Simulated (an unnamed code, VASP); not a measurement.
## Ba2Tl5V3O12: VASP beside the unnamed code

```xyz
22
Lattice="8.1542 0.0000 0.0000 -4.0771 7.0618 0.0000 0.0000 0.0000 6.9213" Properties=species:S:1:pos:R:3 pbc="T T T"
Ba    0.0000    0.0000    1.6301
Ba    0.0000    0.0000    5.2912
V     4.0771    0.0000    0.0000
V    -2.0386    3.5309    0.0000
V     2.0386    3.5309    0.0000
Tl    4.0771    0.0000    3.4606
Tl   -2.0386    3.5309    3.4606
Tl    2.0386    3.5309    3.4606
Tl    0.0000    4.7079    1.5565
Tl    4.0771    2.3539    5.3648
O     1.3636    2.4246    5.6370
O     1.2955    7.0304    5.6370
O    -2.6592    4.6685    5.6370
O     1.4179    2.3932    1.2843
O     5.4407    4.6372    1.2843
O     5.3726    0.0314    1.2843
O     2.7135    4.6372    1.2843
O     2.7816    0.0314    1.2843
O     6.7363    2.3932    1.2843
O     2.6592    4.6685    5.6370
O    -1.3636    2.4246    5.6370
O    -1.2955    7.0304    5.6370
```

Alike in both runs: functional BLYP; k mesh 3 × 3 × 3; occupations fermi-dirac, width 0.05 eV; collinear spin.

|  | VASP | unnamed code |
| --- | --- | --- |
| version | VASP 6.6.1 | unnamed code |
| potentials or method | VASP PAW PBE potentials, release 64 (Ba_sv, V_sv, Tl_d, O), cutoff 520 eV | all-electron LAPW, scalar-relativistic |
| task | single point | band structure |

VASP gave:

| Quantity | Value |
| --- | --- |
| gap on the k mesh at the Fermi level (eV) | none |
| pressure (GPa) | 4.5 |
| traceless stress, the component that is largest in VASP (GPa) | 0.60 |
| rms of the force components (eV/Å) | 0.137 |
| net moment per atom (μB) | 0.00 |

Which values does the unnamed code return?

gap on the k mesh at the Fermi level (eV): none; pressure (GPa): 3.9; traceless stress, the component that is largest in VASP (GPa): 0.61; rms of the force components (eV/Å): 0.106; net moment per atom (μB): 0.00.

VASP's potentials were made for PBE, not for BLYP. Atom by atom the forces differ by 0.039 eV/Å (rms over components). A gap of «none» marks a metal or a gap that the smearing closes. The unnamed code ran all-electron here, and VASP with PAW potentials.

Spin-orbit coupling is off throughout. Noted on the unnamed code's run: the k mesh is thin for a metal, which can move the energy by tens of meV per atom.

How long it took:

|  | VASP | unnamed code |
| --- | --- | --- |
| wall time | not given | 20 min |
| run on | 4 cores (one MPI rank each) | 8 threads |
| processor | Intel Xeon Platinum 8488C (Sapphire Rapids) | AMD EPYC 7R43 (Zen 3) |
| launch command | `mpirun -np 4 vasp_std > vasp.out` | `dft run input.yaml --threads 8 --pin off --max-ram 30720MiB --backend cpu --events-out ev --progress --plain --runs-dir out` |

Each run was timed once on a shared host, so it is rough. A run may also have computed things that aren't shown. The unnamed code was a development build.
